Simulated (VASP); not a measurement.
# CoSi12N16 (a cell with a defect) in VASP: single point with PBE

Aim: the single point of CoSi12N16 (a cell with a defect) with PBE.

Program: VASP 6.6.1. These are calculated values, not measurements. Logs are shortened: lines on timing, memory, paths and dates and some standing lists are left out, and cuts for length are marked.

## (1) The cell of the first run

The cell holds a defect, 29 atoms: a = 7.663 Å, b = 7.663 Å, c = 5.852 Å, α = 90.00°, β = 90.00°, γ = 120.00°.

## (2) Single point, PBE, collinear spin, ferromagnetic start

Contents of INCAR:

```
PREC     = Accurate       # precision mode
ENCUT    = 520            # plane-wave cutoff, eV
EDIFF    = 1E-6           # SCF threshold, eV
ISMEAR   = -1             # smearing method
SIGMA    = 0.01           # smearing width, eV
LREAL    = F              # projectors in reciprocal space
LASPH    = T              # aspherical terms in the spheres
NELM     = 200            # most SCF steps
ALGO     = Normal         # electronic algorithm
ISIF     = 2              # what is computed and relaxed
LWAVE    = F              # write WAVECAR
LCHARG   = F              # write CHGCAR
ISPIN    = 2              # spin polarisation
MAGMOM   = 0 0 0 0 0 0 0 0 0 0 0 0 0 0 0 0 0 0 0 0 0 0 0.04 -0.02 0 0 0.04 -0.02 1.01 # initial moments
LORBIT   = 11             # projections on sites
NUPDOWN  = 1.0            # fixed moment
LMAXMIX  = 4              # l up to which the mixer works
GGA      = PE             # functional
NELECT   = 135.0        
NBANDS   = 92             # bands
GGA_COMPAT= F
```

Contents of KPOINTS:

```
regular mesh
0
Gamma
  1 1 1
```

Contents of POSCAR:

```
CoSi12N16
1.0
    7.6633883300      0.0000000000      0.0000000000
   -3.8316941700      6.6366889800      0.0000000000
    0.0000000000      0.0000000000      5.8522780000
Si N Co
12 16 1
Direct
    0.2196393637      0.8144158451      0.3740385769
    0.4008343474      0.2197813273      0.1261844287
    0.8151340624      0.5877251791      0.1266983636
    0.1840270545      0.4121532725      0.3735849743
    0.5983351878      0.7800961171      0.3740950447
    0.7795339536      0.1854654579      0.1262432765
    0.2242464606      0.8181962844      0.8806765840
    0.3997262288      0.2255315978      0.6197952638
    0.8225195282      0.5899432379      0.6227053438
    0.1766433475      0.4099413070      0.8775758582
    0.5994279839      0.7743442535      0.8804789682
    0.7749148530      0.1816892639      0.6196040348
    0.3382628017      0.6718725766      0.3896006293
    0.6609049712      0.3280064504      0.1106821097
    0.9593111166      0.6525950951      0.3728390040
    0.2988850929      0.9590030826      0.1283220938
    0.6612599315      0.6967053817      0.1285113235
    0.3378849952      0.3031555326      0.3717640127
    0.0398539678      0.3473079447      0.1274436906
    0.7003011233      0.0408773260      0.3719554796
    0.3397802408      0.6707787433      0.8678416325
    0.6593785284      0.3291023500      0.6324326937
    0.9606338049      0.6775153249      0.8772796450
    0.2553174355      0.9584667758      0.6266120346
    0.7046509951      0.7392284286      0.6265373540
    0.2945075692      0.2606485332      0.8737392617
    0.0385274377      0.3223690016      0.6230040131
    0.7438531621      0.0414133877      0.8736667857
   -0.0004208944     -0.0000585763     -0.2498641679
```

Potentials or basis: VASP PAW PBE potentials, release 64 (Si, N, Co).

On the command line:

```sh
$ cat potpaw_PBE.64/Si/POTCAR potpaw_PBE.64/N/POTCAR potpaw_PBE.64/Co/POTCAR > POTCAR
$ mpirun -np 1 vasp_gam > vasp.out
```

OUTCAR:

```text
PREC = Accurate
   ENCUT = 520
   EDIFF = 1E-6
   ISMEAR = -1
   LREAL = F
   LASPH = T
   NELM = 200
   ISIF = 2
   ISPIN = 2
   LORBIT = 11
   NUPDOWN = 1.0
   GGA = PE
   NELECT = 135.0

 ion  position               nearest neighbor table
   1  0.220  0.814  0.374-  16 1.73  13 1.74  15 1.74  24 1.78   7 2.89   4 2.96   7 2.97   9 3.02
                             5 3.04   3 3.06   2 3.06   8 3.09
   2  0.401  0.220  0.126-  18 1.74  14 1.74  16 1.74  26 1.79   8 2.89   8 2.96   3 3.01   7 3.03
                             6 3.04   1 3.06   4 3.08  10 3.11
   3  0.815  0.588  0.127-  15 1.73  14 1.74  17 1.75  23 1.76   9 2.90   9 2.95   6 2.96   2 3.01
                            11 3.04   1 3.06   5 3.08   7 3.08
   4  0.184  0.412  0.374-  19 1.73  13 1.74  18 1.75  27 1.76  10 2.90  10 2.95   1 2.96   5 3.01
                             8 3.04   6 3.06   2 3.08  12 3.08
   5  0.598  0.780  0.374-  17 1.74  13 1.74  20 1.74  25 1.79  11 2.89  11 2.96   4 3.01  12 3.03
                             1 3.04   6 3.06   3 3.08   9 3.11
   6  0.780  0.185  0.126-  20 1.73  14 1.74  19 1.74  28 1.78  12 2.89   3 2.96  12 2.97  10 3.02
                             2 3.04   4 3.06   5 3.06  11 3.09
   7  0.224  0.818  0.881-  16 1.72  23 1.75  21 1.75  24 1.78  29 2.81   1 2.89  10 2.96   1 2.97
                             2 3.03  11 3.06   9 3.07   3 3.08   8 3.11
   8  0.400  0.226  0.620-  18 1.72  22 1.74  26 1.77  24 1.77  29 2.77   2 2.89   2 2.96   4 3.04
                             9 3.04  12 3.06   1 3.09  10 3.10   7 3.11
   9  0.823  0.590  0.623-  15 1.72  22 1.75  23 1.75  25 1.78  29 2.83   3 2.90   3 2.95  12 2.96
[... 9 lines left out ...]
  15  0.959  0.653  0.373-   9 1.72   3 1.73   1 1.74
  16  0.299  0.959  0.128-   7 1.72   1 1.73   2 1.74
  17  0.661  0.697  0.129-  11 1.72   5 1.74   3 1.75
  18  0.338  0.303  0.372-   8 1.72   2 1.74   4 1.75
  19  0.040  0.347  0.127-  10 1.72   4 1.73   6 1.74
  20  0.700  0.041  0.372-  12 1.72   6 1.73   5 1.74
  21  0.340  0.671  0.868-  11 1.74  10 1.75   7 1.75
  22  0.659  0.329  0.632-   8 1.74   9 1.75  12 1.75
  23  0.961  0.678  0.877-   7 1.75   9 1.75   3 1.76
  24  0.255  0.958  0.627-   8 1.77   7 1.78   1 1.78  29 2.26
  25  0.705  0.739  0.627-  11 1.77   9 1.78   5 1.79  29 2.26
  26  0.295  0.261  0.874-   8 1.77  10 1.78   2 1.79  29 2.26
  27  0.039  0.322  0.623-  12 1.75  10 1.75   4 1.76
  28  0.744  0.041  0.874-  11 1.77  12 1.78   6 1.78  29 2.26
  29  1.000  1.000  0.750-  28 2.26  24 2.26  26 2.26  25 2.26   8 2.77  11 2.77  12 2.81   7 2.81
                             9 2.83  10 2.83

  LATTYP: Found a hexagonal cell.
 ALAT       =     7.6633883300
 C/A-ratio  =     0.7636671597

  Lattice vectors:

 A1 = (   7.6633883300,   0.0000000000,   0.0000000000)
 A2 = (  -3.8316941700,   6.6366889800,   0.0000000000)
 A3 = (   0.0000000000,   0.0000000000,   5.8522780000)

Analysis of symmetry for initial positions (statically):
=====================================================================
 Subroutine PRICEL returns:
 Original cell was already a primitive cell.

 Routine SETGRP: Setting up the symmetry group for a
 hexagonal supercell.

 Subroutine GETGRP returns: Found  1 space group operations
 (whereof  1 operations were pure point group operations)
 out of a pool of 24 trial point group operations.

The static configuration has the point symmetry C_1 .

Analysis of symmetry for dynamics (positions and initial velocities):
=====================================================================
 Subroutine PRICEL returns:
 Original cell was already a primitive cell.

 Routine SETGRP: Setting up the symmetry group for a
 hexagonal supercell.

 Subroutine GETGRP returns: Found  1 space group operations
 (whereof  1 operations were pure point group operations)
 out of a pool of 24 trial point group operations.

The dynamic configuration has the point symmetry C_1 .

Analysis of structural, dynamic, and magnetic symmetry:
=====================================================================
 Subroutine PRICEL returns:
 Original cell was already a primitive cell.

 Routine SETGRP: Setting up the symmetry group for a
 hexagonal supercell.

 Subroutine GETGRP returns: Found  1 space group operations
 (whereof  1 operations were pure point group operations)
 out of a pool of 24 trial point group operations.

[... 117 lines left out ...]
   ions per type =              12  16   1
   NGX,Y,Z   is equivalent  to a cutoff of  13.02, 13.02, 13.64 a.u.
   NGXF,Y,Z  is equivalent  to a cutoff of  26.03, 26.03, 27.27 a.u.
 SYSTEM =  unknown system
   PREC   = accura    normal or accurate (medium, high low for compatibility)
   ISTART =      0    job   : 0-new  1-cont  2-samecut
   ICHARG =      2    charge: 1-file 2-atom 10-const
   ISPIN  =      2    spin polarized calculation?
   LNONCOLLINEAR =      F non collinear calculations
   LSORBIT =      F    spin-orbit coupling
   LASPH  =      T    aspherical Exc in radial PAW
   ENCUT  =  520.0 eV  38.22 Ry    6.18 a.u.  14.25 14.25 10.88*2*pi/ulx,y,z
   NELM   =    200;   NELMIN=  2; NELMDL= -5     # of ELM steps
   EDIFF  = 0.1E-05   stopping-criterion for ELM
   LREAL  =      F    real-space projection
   EDIFFG = 0.1E-04   stopping-criterion for IOM
   NSW    =      0    number of steps for IOM
   IBRION =     -1    ionic relax: 0-MD 1-quasi-New 2-CG
   NFREE  =      0    steps in history (QN), initial steepest desc. (CG)
   ISIF   =      2    stress and relaxation
   ISYM   =      2    0-nonsym 1-usesym 2-fastsym
   POTIM  = 0.5000    time-step for ionic-motion
   TEBEG  =    0.0;   TEEND  =   0.0 temperature during run
   PSTRESS=    0.0 pullay stress
   NELECT =     135.0000    total number of electrons
   NUPDOWN=       1.0000    fix difference up-down
   EMIN   =  10.00;   EMAX   =-10.00  energy-range for DOS
   EFERMI =   0.00;   METHOD = LEGACY
   ISMEAR =    -1;   SIGMA  =   0.01  broadening in eV -4-tet -1-fermi 0-gaus
   EFERMI_NEDOS =   21; number of points for ismear=-14 and -15
   IALGO  =     38    algorithm
   IMIX   =      4    mixing-type and parameters
     AMIX     =   0.40;   BMIX     =  1.00
     AMIX_MAG =   1.60;   BMIX_MAG =  1.00
  volume/ion in A,a.u.               =      10.26        69.26
  Fermi-wavevector in a.u.,A,eV,Ry     =   1.257825  2.376945 21.526112  1.582125
  Thomas-Fermi vector in A             =   2.391465
   LORBIT       =     11    0 simple, 1 ext, 2 COOP (PROOUT), +10 PAW based schemes
   GGA     = PE    functional components
   LHFCALC =     F    Hartree Fock is set to
   AEXX    =    0.0000 exact exchange contribution
   IVDW    =     0    specifies the selected vdW correction
   LEPSILON=     F    determine dielectric tensor
   LRPA    =     F    only Hartree local field effects (RPA)
 spin polarized calculation
  energy-cutoff  :      520.00
  volume of cell :      297.64
 maximum number of plane-waves:      3980
 NGX is ok and might be reduce to    60
   NGX = 29   NGY = 29   NGZ = 21

 number of electron     135.0000000 magnetization       1.0000001

 Free energy of the ion-electron system (eV)
  ---------------------------------------------------
  ext. energy  EPLUGINS =         0.00000000
  ---------------------------------------------------
  free energy    TOTEN  =      -245.10538109 eV

  energy without entropy =     -245.10538109  energy(sigma->0) =     -245.10538109

 E-fermi :   7.4086     XC(G=0): -10.9478

 val. band max:        7.1622064611   @ k =   0.0000   0.0000   0.0000
 cond. band min:       7.5646428472   @ k =   0.0000   0.0000   0.0000
 fundamental gap:      0.4024363860
 Fermi energy:         7.3485216499

 spin component 1

 k-point     1 :       0.0000    0.0000    0.0000
  band No.  band energies     occupation
      1     -10.9634      1.00000
      2      -9.7203      1.00000
      3      -9.6323      1.00000
      4      -8.7848      1.00000
      5      -8.7160      1.00000
      6      -8.6685      1.00000
[... 71 lines left out ...]
     78      12.1424      0.00000
     79      12.3785      0.00000
 Fermi energy:         7.4085508455

 spin component 2

 k-point     1 :       0.0000    0.0000    0.0000
  band No.  band energies     occupation
      1     -10.9595      1.00000
      2      -9.7269      1.00000
      3      -9.6163      1.00000
      4      -8.7871      1.00000
      5      -8.7060      1.00000
      6      -8.6703      1.00000
[... 71 lines left out ...]
     78      12.1521      0.00000
     79      12.3818      0.00000
 [bands above 79 left out]

------------------------ aborting loop because EDIFF is reached ----------------------------------------

  FORCE on cell =-STRESS in cart. coord.  units (eV):
  Direction    XX          YY          ZZ          XY          YZ          ZX
  --------------------------------------------------------------------------------------
  -------------------------------------------------------------------------------------
  Total      -35.3331538    -28.6903831      3.4481916     -0.6173874     -1.1987929      0.2162618
  in kB     -190.1935299   -154.4364050     18.5611436     -3.3233118     -6.4529379      1.1641079
  external PRESSURE =    -108.6895971 kB  Pullay stress =       0.0000000 kB

 VOLUME and BASIS-vectors are now :
 -----------------------------------------------------------------------------
  energy-cutoff  :      520.00
  volume of cell :      297.64
      direct lattice vectors                 reciprocal lattice vectors
     7.663388330  0.000000000  0.000000000     0.130490582  0.075338772  0.000000000
    -3.831694170  6.636688980  0.000000000     0.000000000  0.150677545  0.000000000
     0.000000000  0.000000000  5.852278000     0.000000000  0.000000000  0.170873632

 POSITION                                       TOTAL-FORCE (eV/Angst)
 -----------------------------------------------------------------------------------
     -1.43741      5.40502      2.18898        -0.029669      0.022020      0.041790
      2.22961      1.45862      0.73847         0.010529      0.007864      0.024659
      3.99471      3.90055      0.74147        -0.019697      0.012190      0.010475
     -0.16897      2.73533      2.18632         0.019815     -0.011331     -0.010720
      1.59619      5.17726      2.18931        -0.011774     -0.007936     -0.025405
      5.26322      1.23088      0.73881         0.029236     -0.022323     -0.042221
[... 21 lines left out ...]
      5.54175      0.27485      5.11294        -0.028186     -0.006892     -0.030005
      3.82869      6.63630      4.39000        -0.000034     -0.000074      0.000158
 -----------------------------------------------------------------------------------
    total drift:                               -0.000176      0.000074      0.000084

  FREE ENERGIE OF THE ION-ELECTRON SYSTEM (eV)
  ---------------------------------------------------
  free  energy   TOTEN  =      -245.1053810948 eV

  energy  without entropy=     -245.1053810947  energy(sigma->0) =     -245.10538109

 total charge

# of ion       s       p       d       tot
------------------------------------------
    1        0.660   0.941   0.000   1.602
    2        0.658   0.935   0.000   1.594
    3        0.659   0.947   0.000   1.606
    4        0.659   0.947   0.000   1.606
    5        0.658   0.935   0.000   1.594
    6        0.660   0.941   0.000   1.602
[... 21 lines left out ...]
   28        1.211   2.667   0.000   3.878
   29        0.269   0.290   7.196   7.755
--------------------------------------------------
tot         27.504  54.980   7.196  89.680

 magnetization (x)

# of ion       s       p       d       tot
------------------------------------------
    1        0.000  -0.001   0.000  -0.000
    2       -0.001   0.000   0.000  -0.001
    3        0.000  -0.000   0.000   0.000
    4        0.000  -0.000   0.000   0.000
    5       -0.001   0.000   0.000  -0.001
    6        0.000  -0.001   0.000  -0.000
[... 21 lines left out ...]
   28       -0.000  -0.003   0.000  -0.004
   29        0.007   0.003   0.933   0.943
--------------------------------------------------
tot          0.014   0.028   0.933   0.976
```

It took 8.1 min on 1 thread of Intel Xeon (Emerald Rapids), shared host; peak memory 0.55 GiB.

Results:

```
Free energy                                           : -245.1054 eV
Largest force                                         : 0.062 eV/Å
Net moment                                            : 1.00 μB per cell
Site moments                                          : Si -0.00, +0.00 (each value once); N -0.00, +0.00, +0.04, -0.01 (each value once); Co +0.94 μB
Valence electrons inside the program's atomic spheres : Si 1.60, 1.59, 1.61 (each value once); N 3.94, 3.95, 3.92, 3.88 (each value once); Co 7.75
```

Forces in eV/Å, atoms in the order of the input:
```
Si  -0.030  0.022  0.042
Si   0.011  0.008  0.025
Si  -0.020  0.012  0.010
Si   0.020 -0.011 -0.011
Si  -0.012 -0.008 -0.025
Si   0.029 -0.022 -0.042
Si   0.004  0.021 -0.022
Si  -0.004 -0.053 -0.030
Si   0.017  0.002  0.021
Si  -0.016 -0.002 -0.021
Si   0.005  0.053  0.031
Si  -0.002 -0.022  0.022
N    0.043 -0.020  0.003
N   -0.043  0.019 -0.003
N   -0.006  0.001 -0.004
N   -0.024 -0.003 -0.021
N    0.007 -0.010  0.024
N   -0.006  0.010 -0.024
N    0.006 -0.002  0.003
N    0.023  0.004  0.022
N   -0.025  0.001 -0.003
N    0.025  0.000  0.003
N   -0.014 -0.011  0.000
N    0.028  0.007  0.030
N    0.001 -0.020 -0.025
N   -0.001  0.020  0.026
N    0.014  0.011  0.000
N   -0.028 -0.007 -0.030
Co   0.000  0.000  0.000
```

Caveat: the k points lie up to 1.07 Å⁻¹ apart, too coarse for converged energies, forces and pressures; the cell carries a net charge on a neutralising background, which shifts energy and pressure; the cell is charged against a uniform background, so pressure and absolute levels hang on convention; the total moment is fixed, so each spin has its own Fermi level and the state may be an excited one.
